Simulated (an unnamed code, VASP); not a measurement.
# One calculation of Ca, two programs

```
CELL_PARAMETERS angstrom
0.00000 3.01774 2.90597
3.01774 0.00000 2.90597
3.01774 3.01774 0.00000
ATOMIC_POSITIONS crystal
Ca 0.00000 0.00000 0.00000
```

Change from the starting cell: strain +0.080 along x and y, +0.040 along z, atoms carried along.

Alike in both runs: task single point; functional PBE; k mesh 14 × 14 × 14; occupations gaussian, width 0.15 eV; no spin polarisation.

|  | VASP | unnamed code |
| --- | --- | --- |
| version | VASP 6.6.1 | unnamed code |
| potentials or method | VASP PAW PBE potentials, release 64 (Ca_sv) | scalar-relativistic, plane waves, PAW |
| plane-wave cutoff (eV) | 520 | 420 |
| valence electrons in the cell | 10 | 10 |

```csv
,VASP,unnamed code,unnamed code less VASP
gap on the k mesh at the Fermi level (eV),none,none,-
pressure (GPa),-2.7,-2.7,0.00
"traceless stress, the component that is largest in VASP (GPa)",0.12,0.12,0.000
```

A gap of «none» marks a metal or a gap that the smearing closes.

Time and hardware:

- unnamed code: 5.3 s of wall time on 1 thread of an Arm Neoverse V1, started by `dft run input.yaml --threads 1 --pin off --max-ram 2560MiB --backend cpu --events-out ev --progress --plain --runs-dir out`.

Each time is that of a single run on a host shared with other jobs, which can slow it. A time includes anything else that the run computed. The unnamed code was a development build.
